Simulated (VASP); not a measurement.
# Pb (Fm-3m) in VASP: single point with r2SCAN+rVV10

Aim: the single point of Pb with r2SCAN+rVV10.

Program: VASP 6.6.1. These are calculated values, not measurements. Logs are shortened: lines on timing, memory, paths and dates and some standing lists are left out, and cuts for length are marked.

### 1 The cell of the first run

The structure is cubic, space group Fm-3m (No. 225). Conventional cell: a = 4.930 Å, b = 4.930 Å, c = 4.930 Å, α = 90.00°, β = 90.00°, γ = 90.00°. Within 4.6 Å of Pb (site symmetry m-3m) lie 12 Pb at 3.49 Å.

### 2 Single point, r2SCAN+rVV10

Contents of POSCAR:

```
Pb
1.0
    0.0000000000      2.4650000000      2.4650000000
    2.4650000000      0.0000000000      2.4650000000
    2.4650000000      2.4650000000      0.0000000000
Pb
1
Direct
    0.0000000000      0.0000000000      0.0000000000
```

Contents of INCAR.step1:

```
  PREC = Accurate
  ENCUT = 550
  ISMEAR = 0
  SIGMA = 0.1
  LREAL = False
  LASPH = True
  NELM = 120
  NBANDS = 13
  GGA = PE
  ALGO = Normal
  EDIFF = 1E-5
  LWAVE = True
  LCHARG = False
  GGA_COMPAT = False
```

Contents of INCAR.step2:

```
  PREC = Accurate
  ENCUT = 550
  EDIFF = 1E-6
  ISMEAR = 0
  SIGMA = 0.1
  LREAL = False
  LASPH = True
  NELM = 120
  ALGO = Normal
  ISIF = 2
  LWAVE = False
  LCHARG = False
  METAGGA = R2SCAN
  LMIXTAU = True
  LUSE_VDW = True
  IVDW_NL = 2
  BPARAM = 11.95
  CPARAM = 0.0093
  NBANDS = 13
  ISTART = 1
  GGA_COMPAT = False
```

Contents of KPOINTS:

```
Automatic mesh
0
Gamma
  6 6 6
```

Potentials or basis: VASP PAW PBE potentials, release 64 (Pb_d).

Command:

```console
$ cat potpaw_PBE.64/Pb_d/POTCAR > POTCAR
$ cp INCAR.step1 INCAR
$ mpirun -np 1 vasp_std > vasp.out
$ cp INCAR.step2 INCAR
$ mpirun -np 1 vasp_std > vasp.out
```

OUTCAR:

```text
PREC = Accurate
   ENCUT = 550
   EDIFF = 1E-6
   ISMEAR = 0
   LREAL = False
   LASPH = True
   NELM = 120
   ISIF = 2
   METAGGA = R2SCAN
   IVDW_NL = 2
   BPARAM = 11.95
   ISTART = 1

 ion  position               nearest neighbor table
   1  0.000  0.000  0.000-

  LATTYP: Found a face centered cubic cell.
 ALAT       =     4.9300000000

  Lattice vectors:

 A1 = (   0.0000000000,   2.4650000000,   2.4650000000)
 A2 = (   2.4650000000,   0.0000000000,   2.4650000000)
 A3 = (   2.4650000000,   2.4650000000,   0.0000000000)

Analysis of symmetry for initial positions (statically):
=====================================================================
 Subroutine PRICEL returns:
 Original cell was already a primitive cell.

 Routine SETGRP: Setting up the symmetry group for a
 face centered cubic supercell.

 Subroutine GETGRP returns: Found 48 space group operations
 (whereof 48 operations were pure point group operations)
 out of a pool of 48 trial point group operations.

The static configuration has the point symmetry O_h .

Analysis of symmetry for dynamics (positions and initial velocities):
=====================================================================
 Subroutine PRICEL returns:
 Original cell was already a primitive cell.

 Routine SETGRP: Setting up the symmetry group for a
 face centered cubic supercell.

 Subroutine GETGRP returns: Found 48 space group operations
 (whereof 48 operations were pure point group operations)
 out of a pool of 48 trial point group operations.

The dynamic configuration has the point symmetry O_h .

 Subroutine INISYM returns: Found 48 space group operations
 (whereof 48 operations are pure point group operations),
 and found     1 'primitive' translations

----------------------------------------------------------------------------------------

                                     Primitive cell

  volume of cell :      29.9558

  direct lattice vectors                    reciprocal lattice vectors
     0.000000000  2.465000000  2.465000000    -0.202839757  0.202839757  0.202839757
     2.465000000  0.000000000  2.465000000     0.202839757 -0.202839757  0.202839757
     2.465000000  2.465000000  0.000000000     0.202839757  0.202839757 -0.202839757

  length of vectors
     3.486036431  3.486036431  3.486036431     0.351328764  0.351328764  0.351328764

  position of ions in fractional coordinates (direct lattice)
     0.000000000  0.000000000  0.000000000

  ion indices of the primitive-cell ions
   primitive index   ion index
                 1           1

----------------------------------------------------------------------------------------

 KPOINTS: Automatic mesh

Automatic generation of k-mesh.
 Grid dimensions read from file:
 generate k-points for:    6    6    6

 Generating k-lattice:

  Cartesian coordinates                     Fractional coordinates (reciprocal lattice)
    -0.033806626  0.033806626  0.033806626     0.166666667  0.000000000  0.000000000
     0.033806626 -0.033806626  0.033806626     0.000000000  0.166666667  0.000000000
     0.033806626  0.033806626 -0.033806626     0.000000000  0.000000000  0.166666667

  Length of vectors
     0.058554794  0.058554794  0.058554794

  Shift w.r.t. Gamma in fractional coordinates (k-lattice)
     0.000000000  0.000000000  0.000000000

 Subroutine IBZKPT returns following result:
 ===========================================

 Found     16 irreducible k-points:

 Following reciprocal coordinates:
            Coordinates               Weight
  0.000000  0.000000  0.000000      1.000000
  0.166667  0.000000  0.000000      8.000000
  0.333333  0.000000  0.000000      8.000000
  0.500000  0.000000  0.000000      4.000000
  0.166667  0.166667  0.000000      6.000000
  0.333333  0.166667  0.000000     24.000000
[... 8 lines left out ...]
 -0.333333  0.333333  0.166667     24.000000
 -0.333333  0.500000  0.166667     12.000000
   k-points           NKPTS =     16   k-points in BZ     NKDIM =     16   number of bands    NBANDS=     13
   number of dos      NEDOS =    301   number of ions     NIONS =      1
   total plane-waves  NPLWV =  21952
   dimension x,y,z NGX =    28 NGY =   28 NGZ =   28
   dimension x,y,z NGXF=    56 NGYF=   56 NGZF=   56
   ions per type =               1
   NGX,Y,Z   is equivalent  to a cutoff of  13.35, 13.35, 13.35 a.u.
   NGXF,Y,Z  is equivalent  to a cutoff of  26.71, 26.71, 26.71 a.u.
 SYSTEM =  unknown system
   PREC   = accura    normal or accurate (medium, high low for compatibility)
   ISTART =      1    job   : 0-new  1-cont  2-samecut
   ICHARG =      0    charge: 1-file 2-atom 10-const
   ISPIN  =      1    spin polarized calculation?
   LNONCOLLINEAR =      F non collinear calculations
   LSORBIT =      F    spin-orbit coupling
   LASPH  =      T    aspherical Exc in radial PAW
   ENCUT  =  550.0 eV  40.42 Ry    6.36 a.u.   6.67  6.67  6.67*2*pi/ulx,y,z
   NELM   =    120;   NELMIN=  2; NELMDL=  0     # of ELM steps
   EDIFF  = 0.1E-05   stopping-criterion for ELM
   LREAL  =      F    real-space projection
   EDIFFG = 0.1E-04   stopping-criterion for IOM
   NSW    =      0    number of steps for IOM
   IBRION =     -1    ionic relax: 0-MD 1-quasi-New 2-CG
   NFREE  =      0    steps in history (QN), initial steepest desc. (CG)
   ISIF   =      2    stress and relaxation
   ISYM   =      2    0-nonsym 1-usesym 2-fastsym
   POTIM  = 0.5000    time-step for ionic-motion
   TEBEG  =    0.0;   TEEND  =   0.0 temperature during run
   PSTRESS=    0.0 pullay stress
   NELECT =      14.0000    total number of electrons
   NUPDOWN=      -1.0000    fix difference up-down
   EMIN   =  10.00;   EMAX   =-10.00  energy-range for DOS
   EFERMI =   0.00;   METHOD = LEGACY
   ISMEAR =     0;   SIGMA  =   0.10  broadening in eV -4-tet -1-fermi 0-gaus
   EFERMI_NEDOS =   21; number of points for ismear=-14 and -15
   IALGO  =     38    algorithm
   IMIX   =      4    mixing-type and parameters
     AMIX     =   0.40;   BMIX     =  1.00
     AMIX_MAG =   1.60;   BMIX_MAG =  1.00
  volume/ion in A,a.u.               =      29.96       202.15
  Fermi-wavevector in a.u.,A,eV,Ry     =   1.270449  2.400801 21.960358  1.614041
  Thomas-Fermi vector in A             =   2.403436
   LORBIT       =      0    0 simple, 1 ext, 2 COOP (PROOUT), +10 PAW based schemes
   METAGGA = R2SCAN    functional components
   LHFCALC =     F    Hartree Fock is set to
   AEXX    =    0.0000 exact exchange contribution
   IVDW_NL    =     2    kernel type
   BPARAM     =11.9500
   IVDW    =     0    specifies the selected vdW correction
   LEPSILON=     F    determine dielectric tensor
   LRPA    =     F    only Hartree local field effects (RPA)
 non-spin polarized calculation
 Gauss-broadening in eV      SIGMA  =   0.10
  energy-cutoff  :      550.00
  volume of cell :       29.96
 maximum number of plane-waves:       899
 NGX is ok and might be reduce to    28

 number of electron      13.9999999 magnetization

 Free energy of the ion-electron system (eV)
  ---------------------------------------------------
  ext. energy  EPLUGINS =         0.00000000
  ---------------------------------------------------
  free energy    TOTEN  =       -55.81475670 eV

  energy without entropy =      -55.81130834  energy(sigma->0) =      -55.81303252

 E-fermi :   7.5349     XC(G=0): -11.0134

 val. band max:        7.3608703143   @ k =   0.3333   0.3333   0.0000
 cond. band min:       7.6151694843   @ k =   0.3333   0.1667   0.0000
 fundamental gap:      0.2542991700
 Fermi energy:         7.5349241588

 k-point     1 :       0.0000    0.0000    0.0000
  band No.  band energies     occupation
      1     -10.3377      2.00000
      2     -10.3377      2.00000
      3     -10.3377      2.00000
      4     -10.1873      2.00000
      5     -10.1873      2.00000
      6      -5.0335      2.00000
      7      15.1979      0.00000
      8      15.1979      0.00000
      9      15.1979      0.00000
     10      17.7200      0.00000
     11      19.8023      0.00000
     12      20.5300      0.00000
     13      20.5300      0.00000

 k-point     2 :       0.1667    0.0000    0.0000
  band No.  band energies     occupation
      1     -10.3414      2.00000
      2     -10.3054      2.00000
      3     -10.3054      2.00000
      4     -10.1805      2.00000
      5     -10.1805      2.00000
      6      -4.4630      2.00000
      7      10.9012      0.00000
      8      14.5880      0.00000
      9      14.5880      0.00000
     10      17.1304      0.00000
     11      20.8396      0.00000
     12      21.2757      0.00000
     13      21.2757      0.00000

 k-point     3 :       0.3333    0.0000    0.0000
  band No.  band energies     occupation
      1     -10.3612      2.00000
      2     -10.3108      2.00000
      3     -10.3108      2.00000
      4     -10.0938      2.00000
      5     -10.0938      2.00000
      6      -2.7965      2.00000
      7       5.7671      2.00000
      8      13.6370      0.00000
      9      13.6370      0.00000
     10      16.9270      0.00000
     11      18.6686      0.00000
     12      19.7613      0.00000
     13      19.7613      0.00000
[... 177 lines left out ...]
 k-point    15 :      -0.3333    0.3333    0.1667
  band No.  band energies     occupation
      1     -10.3451      2.00000
      2     -10.3001      2.00000
      3     -10.1973      2.00000
      4     -10.1551      2.00000
      5     -10.0315      2.00000
      6      -0.0705      2.00000
      7       4.5661      2.00000
      8       7.3254      1.99696
      9       9.5205      0.00000
     10      17.3953      0.00000
     11      19.4001      0.00000
     12      22.4620      0.00000
     13      22.4812      0.00000

 k-point    16 :      -0.3333    0.5000    0.1667
  band No.  band energies     occupation
      1     -10.4013      2.00000
      2     -10.3582      2.00000
      3     -10.1378      2.00000
      4     -10.1075      2.00000
      5      -9.9939      2.00000
      6       0.4954      2.00000
      7       4.7483      2.00000
      8       7.2307      1.99998
      9       8.0386      0.00000
     10      16.8198      0.00000
     11      17.6033      0.00000
     12      23.0612      0.00000
     13      23.5391      0.00000

------------------------ aborting loop because EDIFF is reached ----------------------------------------

  FORCE on cell =-STRESS in cart. coord.  units (eV):
  Direction    XX          YY          ZZ          XY          YZ          ZX
  --------------------------------------------------------------------------------------
  -------------------------------------------------------------------------------------
  Total        0.3591314      0.3591314      0.3591314     -0.0000000     -0.0000000      0.0000000
  in kB       19.2080448     19.2080448     19.2080448     -0.0000000     -0.0000000      0.0000000
  external PRESSURE =      19.2080448 kB  Pullay stress =       0.0000000 kB

 VOLUME and BASIS-vectors are now :
 -----------------------------------------------------------------------------
  energy-cutoff  :      550.00
  volume of cell :       29.96
      direct lattice vectors                 reciprocal lattice vectors
     0.000000000  2.465000000  2.465000000    -0.202839757  0.202839757  0.202839757
     2.465000000  0.000000000  2.465000000     0.202839757 -0.202839757  0.202839757
     2.465000000  2.465000000  0.000000000     0.202839757  0.202839757 -0.202839757

 POSITION                                       TOTAL-FORCE (eV/Angst)
 -----------------------------------------------------------------------------------
      0.00000      0.00000      0.00000        -0.000000     -0.000000     -0.000000
 -----------------------------------------------------------------------------------
    total drift:                               -0.000000     -0.000000     -0.000000

  FREE ENERGIE OF THE ION-ELECTRON SYSTEM (eV)
  ---------------------------------------------------
  free  energy   TOTEN  =       -55.8147567020 eV

  energy  without entropy=      -55.8113083411  energy(sigma->0) =      -55.81303252
```

Wall time 70 s (1 thread of Intel Xeon 8481C, shared host); peak memory 0.26 GiB.

What came out:

| Item | Value |
| --- | --- |
| Free energy | -55.8148 eV |
| Pressure | 1.9 GPa |
| Band gap on the k mesh | zero (bands 7 and 8 overlap by 9.54 eV) |

Caveat: the k points lie up to 0.37 Å⁻¹ apart, too coarse for converged energies and pressures of a metal; the PAW data sets were made with another functional, which shifts forces and pressure a little; spin-orbit coupling is left out, which moves the levels of the heavy elements.

The gap in the log of VASP goes by the Fermi energy; the results here count the filled bands.